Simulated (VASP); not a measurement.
# Na (Fd-3m) in VASP: notebook

Na is run at these levels: LDA; tasks: single point.

Program: VASP 6.6.1. These are calculated values, not measurements. Logs are shortened: lines on timing, memory, paths and dates and some standing lists are left out, and cuts for length are marked.

## 1. The cell of the first run

The structure is cubic, space group Fd-3m (No. 227). Conventional cell: a = 5.776 Å, b = 5.776 Å, c = 5.776 Å, α = 90.00°, β = 90.00°, γ = 90.00°. Na (site symmetry -43m) has 4 Na at 2.50 Å within 3.3 Å.

This isn't the form of Na at room conditions, which is bcc.

## 2. Single point, LDA (24.09 Å³/atom)

INCAR reads:

```
SYSTEM = Na
PREC     = Accurate       ! precision mode
ENCUT    = 520            ! plane-wave cutoff, eV
EDIFF    = 1E-6           ! SCF threshold, eV
ISMEAR   = -1             ! smearing method
SIGMA    = 0.08           ! smearing width, eV
LREAL    = .False.        ! projectors in reciprocal space
LASPH    = .True.         ! aspherical terms in the spheres
NELM     = 60             ! most SCF steps
ALGO     = Normal         ! electronic algorithm
ISIF     = 2              ! what is computed and relaxed
LWAVE    = .False.        ! write WAVECAR
LCHARG   = .False.        ! write CHGCAR
NBANDS   = 14             ! bands
```

KPOINTS reads:

```
regular mesh
0
Gamma
  10 10 10
  0 0 0
```

POSCAR reads:

```
Na
1.0
    0.0000000000      2.8882436037      2.8882436037
    2.8882436037      0.0000000000      2.8882436037
    2.8882436037      2.8882436037      0.0000000000
Na
2
Direct
   -0.1250000000     -0.1250000000     -0.1250000000
    0.1250000000      0.1250000000      0.1250000000
```

Potentials or basis: VASP PAW LDA potentials, release 64 (Na_pv).

On the command line:

```console
> cat potpaw_LDA.64/Na_pv/POTCAR > POTCAR
> mpirun -np 1 vasp_std > vasp.out
```

OUTCAR:

```text
SYSTEM = Na
   PREC = Accurate
   ENCUT = 520
   EDIFF = 1E-6
   ISMEAR = -1
   LREAL = .False.
   LASPH = .True.
   NELM = 60
   ISIF = 2

 ion  position               nearest neighbor table
   1  0.875  0.875  0.875-   2 2.50   2 2.50   2 2.50   2 2.50
   2  0.125  0.125  0.125-   1 2.50   1 2.50   1 2.50   1 2.50

  LATTYP: Found a face centered cubic cell.
 ALAT       =     5.7764872074

  Lattice vectors:

 A1 = (   0.0000000000,   2.8882436037,   2.8882436037)
 A2 = (   2.8882436037,   0.0000000000,   2.8882436037)
 A3 = (   2.8882436037,   2.8882436037,   0.0000000000)

Analysis of symmetry for initial positions (statically):
=====================================================================
 Subroutine PRICEL returns:
 Original cell was already a primitive cell.

 Routine SETGRP: Setting up the symmetry group for a
 face centered cubic supercell.

 Subroutine GETGRP returns: Found 48 space group operations
 (whereof 12 operations were pure point group operations)
 out of a pool of 48 trial point group operations.

The static configuration has the point symmetry D_3d.
 The point group associated with its full space group is O_h .

Analysis of symmetry for dynamics (positions and initial velocities):
=====================================================================
 Subroutine PRICEL returns:
 Original cell was already a primitive cell.

 Routine SETGRP: Setting up the symmetry group for a
 face centered cubic supercell.

 Subroutine GETGRP returns: Found 48 space group operations
 (whereof 12 operations were pure point group operations)
 out of a pool of 48 trial point group operations.

The dynamic configuration has the point symmetry D_3d.
 The point group associated with its full space group is O_h .

 Subroutine INISYM returns: Found 48 space group operations
 (whereof 12 operations are pure point group operations),
 and found     1 'primitive' translations

----------------------------------------------------------------------------------------

                                     Primitive cell

  volume of cell :      48.1872

  direct lattice vectors                    reciprocal lattice vectors
     0.000000000  2.888243604  2.888243604    -0.173115592  0.173115592  0.173115592
     2.888243604  0.000000000  2.888243604     0.173115592 -0.173115592  0.173115592
     2.888243604  2.888243604  0.000000000     0.173115592  0.173115592 -0.173115592

  length of vectors
     4.084593276  4.084593276  4.084593276     0.299845000  0.299845000  0.299845000

  position of ions in fractional coordinates (direct lattice)
     0.875000000  0.875000000  0.875000000
     0.125000000  0.125000000  0.125000000

  ion indices of the primitive-cell ions
   primitive index   ion index
                 1           1
                 2           2

----------------------------------------------------------------------------------------

 KPOINTS: regular mesh

Automatic generation of k-mesh.
 Grid dimensions read from file:
 generate k-points for:   10   10   10

 Generating k-lattice:

  Cartesian coordinates                     Fractional coordinates (reciprocal lattice)
    -0.017311559  0.017311559  0.017311559     0.100000000  0.000000000  0.000000000
     0.017311559 -0.017311559  0.017311559     0.000000000  0.100000000  0.000000000
     0.017311559  0.017311559 -0.017311559     0.000000000  0.000000000  0.100000000

  Length of vectors
     0.029984500  0.029984500  0.029984500

  Shift w.r.t. Gamma in fractional coordinates (k-lattice)
     0.000000000  0.000000000  0.000000000

 Subroutine IBZKPT returns following result:
 ===========================================

 Found     47 irreducible k-points:

 Following reciprocal coordinates:
            Coordinates               Weight
  0.000000  0.000000  0.000000      1.000000
  0.100000  0.000000  0.000000      8.000000
  0.200000  0.000000  0.000000      8.000000
  0.300000  0.000000  0.000000      8.000000
  0.400000  0.000000  0.000000      8.000000
  0.500000  0.000000  0.000000      4.000000
[... 16 lines left out ...]
  0.300000  0.300000  0.000000      6.000000
  0.400000  0.300000  0.000000     24.000000
 [... further k-points ...]
   k-points           NKPTS =     47   k-points in BZ     NKDIM =     47   number of bands    NBANDS=     14
   number of dos      NEDOS =    301   number of ions     NIONS =      2
   total plane-waves  NPLWV =  27000
   dimension x,y,z NGX =    30 NGY =   30 NGZ =   30
   dimension x,y,z NGXF=    60 NGYF=   60 NGZF=   60
   ions per type =               2
   NGX,Y,Z   is equivalent  to a cutoff of  12.21, 12.21, 12.21 a.u.
   NGXF,Y,Z  is equivalent  to a cutoff of  24.42, 24.42, 24.42 a.u.
 SYSTEM =  Na
   PREC   = accura    normal or accurate (medium, high low for compatibility)
   ISTART =      0    job   : 0-new  1-cont  2-samecut
   ICHARG =      2    charge: 1-file 2-atom 10-const
   ISPIN  =      1    spin polarized calculation?
   LNONCOLLINEAR =      F non collinear calculations
   LSORBIT =      F    spin-orbit coupling
   LASPH  =      T    aspherical Exc in radial PAW
   ENCUT  =  520.0 eV  38.22 Ry    6.18 a.u.   7.59  7.59  7.59*2*pi/ulx,y,z
   NELM   =     60;   NELMIN=  2; NELMDL= -5     # of ELM steps
   EDIFF  = 0.1E-05   stopping-criterion for ELM
   LREAL  =      F    real-space projection
   EDIFFG = 0.1E-04   stopping-criterion for IOM
   NSW    =      0    number of steps for IOM
   IBRION =     -1    ionic relax: 0-MD 1-quasi-New 2-CG
   NFREE  =      0    steps in history (QN), initial steepest desc. (CG)
   ISIF   =      2    stress and relaxation
   ISYM   =      2    0-nonsym 1-usesym 2-fastsym
   POTIM  = 0.5000    time-step for ionic-motion
   TEBEG  =    0.0;   TEEND  =   0.0 temperature during run
   PSTRESS=    0.0 pullay stress
   NELECT =      14.0000    total number of electrons
   NUPDOWN=      -1.0000    fix difference up-down
   EMIN   =  10.00;   EMAX   =-10.00  energy-range for DOS
   EFERMI =   0.00;   METHOD = LEGACY
   ISMEAR =    -1;   SIGMA  =   0.08  broadening in eV -4-tet -1-fermi 0-gaus
   EFERMI_NEDOS =   21; number of points for ismear=-14 and -15
   IALGO  =     38    algorithm
   IMIX   =      4    mixing-type and parameters
     AMIX     =   0.40;   BMIX     =  1.00
     AMIX_MAG =   1.60;   BMIX_MAG =  1.00
  volume/ion in A,a.u.               =      24.09       162.59
  Fermi-wavevector in a.u.,A,eV,Ry     =   1.084277  2.048987 15.995788  1.175657
  Thomas-Fermi vector in A             =   2.220363
   LORBIT       =      0    0 simple, 1 ext, 2 COOP (PROOUT), +10 PAW based schemes
   GGA     = CA    functional components
   LHFCALC =     F    Hartree Fock is set to
   AEXX    =    0.0000 exact exchange contribution
   IVDW    =     0    specifies the selected vdW correction
   LEPSILON=     F    determine dielectric tensor
   LRPA    =     F    only Hartree local field effects (RPA)
 non-spin polarized calculation
  energy-cutoff  :      520.00
  volume of cell :       48.19
 maximum number of plane-waves:      1315
   NGX = 15   NGY = 15   NGZ = 15

 number of electron      14.0000017 magnetization

 Free energy of the ion-electron system (eV)
  ---------------------------------------------------
  ext. energy  EPLUGINS =         0.00000000
  ---------------------------------------------------
  free energy    TOTEN  =        -1.47494863 eV

  energy without entropy =       -1.46017963  energy(sigma->0) =       -1.46756413

 E-fermi :   1.9156     XC(G=0):  -8.0466

 val. band max:        1.8645961043   @ k =  -0.4000   0.2000   0.0000
 cond. band min:       1.9480610323   @ k =  -0.3000   0.4000   0.1000
 fundamental gap:      0.0834649279
 Fermi energy:         1.9155995011

 k-point     1 :       0.0000    0.0000    0.0000
  band No.  band energies     occupation
      1     -24.1814      2.00000
      2     -24.1814      2.00000
      3     -24.1814      2.00000
      4     -23.8815      2.00000
      5     -23.8815      2.00000
      6     -23.8815      2.00000
      7      -2.4985      2.00000
      8       9.4303      0.00000
      9       9.4303      0.00000
     10       9.4303      0.00000
     11       9.5947      0.00000
     12       9.5947      0.00000
     13       9.5947      0.00000
     14      12.0766      0.00000

 k-point     2 :       0.1000    0.0000    0.0000
  band No.  band energies     occupation
      1     -24.1861      2.00000
      2     -24.1861      2.00000
      3     -24.1835      2.00000
      4     -23.8820      2.00000
      5     -23.8770      2.00000
      6     -23.8770      2.00000
      7      -2.3552      2.00000
      8       7.7397      0.00000
      9       8.8811      0.00000
     10       8.8811      0.00000
     11      10.3642      0.00000
     12      10.3642      0.00000
     13      10.3866      0.00000
     14      11.5192      0.00000

 k-point     3 :       0.2000    0.0000    0.0000
  band No.  band energies     occupation
      1     -24.1978      2.00000
      2     -24.1978      2.00000
      3     -24.1893      2.00000
      4     -23.8829      2.00000
      5     -23.8660      2.00000
      6     -23.8660      2.00000
      7      -1.9290      2.00000
      8       5.8162      0.00000
      9       8.4733      0.00000
     10       8.4733      0.00000
     11      10.3884      0.00000
     12      10.5696      0.00000
     13      10.5696      0.00000
     14      11.4409      0.00000
[... 324 lines left out ...]
 k-point    23 :       0.3000    0.3000    0.0000
  band No.  band energies     occupation
      1     -24.2437      2.00000
      2     -24.2437      2.00000
      3     -24.1270      2.00000
      4     -23.9540      2.00000
      5     -23.8241      2.00000
      6     -23.8241      2.00000
      7      -0.8181      2.00000
      8       5.7997      0.00000
      9       6.4536      0.00000
     10       6.4536      0.00000
     11       7.3283      0.00000
     12       7.4126      0.00000
     13      13.6771      0.00000
     14      14.7924      0.00000

 k-point    24 :       0.4000    0.3000    0.0000
  band No.  band energies     occupation
      1     -24.2576      2.00000
      2     -24.2533      2.00000
      3     -24.1110      2.00000
      4     -23.9727      2.00000
      5     -23.8153      2.00000
      6     -23.8129      2.00000
      7      -0.1411      2.00000
      8       4.7108      0.00000
      9       5.1900      0.00000
     10       6.2742      0.00000
     11       7.1391      0.00000
     12       8.3350      0.00000
     13      13.4788      0.00000
     14      15.2041      0.00000

 [... further k-points ...]

------------------------ aborting loop because EDIFF is reached ----------------------------------------

  FORCE on cell =-STRESS in cart. coord.  units (eV):
  Direction    XX          YY          ZZ          XY          YZ          ZX
  --------------------------------------------------------------------------------------
  -------------------------------------------------------------------------------------
  Total        2.4875510      2.4875510      2.4875510     -0.0000000      0.0000000      0.0000000
  in kB       82.7086855     82.7086855     82.7086855     -0.0000000      0.0000000      0.0000000
  external PRESSURE =      82.7086855 kB  Pullay stress =       0.0000000 kB

 VOLUME and BASIS-vectors are now :
 -----------------------------------------------------------------------------
  energy-cutoff  :      520.00
  volume of cell :       48.19
      direct lattice vectors                 reciprocal lattice vectors
     0.000000000  2.888243604  2.888243604    -0.173115592  0.173115592  0.173115592
     2.888243604  0.000000000  2.888243604     0.173115592 -0.173115592  0.173115592
     2.888243604  2.888243604  0.000000000     0.173115592  0.173115592 -0.173115592

 POSITION                                       TOTAL-FORCE (eV/Angst)
 -----------------------------------------------------------------------------------
      5.05443      5.05443      5.05443         0.000000      0.000000      0.000000
      0.72206      0.72206      0.72206        -0.000000     -0.000000     -0.000000
 -----------------------------------------------------------------------------------
    total drift:                               -0.000000      0.000000      0.000000

  FREE ENERGIE OF THE ION-ELECTRON SYSTEM (eV)
  ---------------------------------------------------
  free  energy   TOTEN  =        -1.4749486290 eV

  energy  without entropy=       -1.4601796269  energy(sigma->0) =       -1.46756413
```

It took 19 s on 1 thread of Intel Xeon Platinum 8275CL at 3.00GHz (Skylake/Cascade Lake), shared host; peak memory 0.15 GiB.

What came out:

```yaml
Free_energy: -1.4749 eV
Pressure: 8.3 GPa
Band_gap_on_the_k_mesh: zero (bands 7 and 8 overlap by 1.57 eV)
```

Caveat: the cell stands under pressure.

(Part 1 of 2 ends here.)

The gap in the log of VASP goes by the Fermi energy; the results here count the filled bands.